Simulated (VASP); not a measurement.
A run of VASP 6.6.1 is set up as follows.

File INCAR:

```
ALGO = Normal ; DIPOL = 0.5 0.5 0.675
EDIFF = 1E-6 ; ENCUT = 400
GGA = PE ; GGA_COMPAT = F
IDIPOL = 3 ; ISIF = 2
ISMEAR = 1 ; LASPH = T
LCHARG = T ; LDIPOL = T
LELF = T ; LREAL = F
LVACPOTAV = T ; LVHAR = T
LWAVE = F ; NBANDS = 63
NELM = 120 ; NELMDL = -8
PREC = Accurate ; SIGMA = 0.1
```

The input KPOINTS:

```
k-points
0
Gamma
  8 6 1
```

File POSCAR:

```
AlRu
1.0
    4.3941958054      0.0000000000      0.0000000000
    0.0000000000      6.2143313050      0.0000000000
    0.0000000000      0.0000000000     24.8397471821
Ru Al
6 6
Direct
    0.5000000000      0.2198352619      0.5929810803
    0.5000000000      0.7402231938      0.5844086539
    0.0000000000      0.2244589038      0.6803809032
    0.0000000000      0.7214956423      0.6732431485
    0.5000000000      0.2234217545      0.7536648212
    0.5000000000      0.7200049884      0.7584385812
    0.0000000000     -0.0074492851      0.5979735835
    0.0000000000      0.4552087667      0.5970151254
    0.5000000000     -0.0405102191      0.6760048244
    0.5000000000      0.4844791388      0.6723719864
    1.0000000000     -0.0373144916      0.7591638190
    1.0000000000      0.4837292697      0.7588587980
```

Potentials or basis: VASP PAW PBE potentials, release 64 (Ru_pv, Al).

Launch:

```console
$ cat potpaw_PBE.64/Ru_pv/POTCAR potpaw_PBE.64/Al/POTCAR > POTCAR
$ mpirun -np 1 vasp_std > vasp.out
```

Problem. What does it give for the largest force?

Solution. 1.752 eV/Å.

Problem. What does it give for the band gap on the k mesh?

Solution. Zero (bands 51 and 52 overlap by 0.66 eV).

Forces on the atoms (eV/Å):
```
Ru   0.000  0.013  0.194
Ru   0.000 -0.244  1.735
Ru   0.000 -0.043 -0.067
Ru   0.000  0.081  0.236
Ru   0.000  0.090  0.207
Ru   0.000 -0.042 -0.161
Al   0.000 -0.483 -0.667
Al   0.000  0.489 -0.742
Al   0.000  0.178 -0.581
Al   0.000 -0.012 -0.083
Al   0.000 -0.089 -0.053
Al   0.000  0.062 -0.018
```

The PBE single point behind this (12 atoms in its input) took 16 min on one MPI rank of AMD EPYC 9R45 (Zen 5). The host was shared with other jobs.
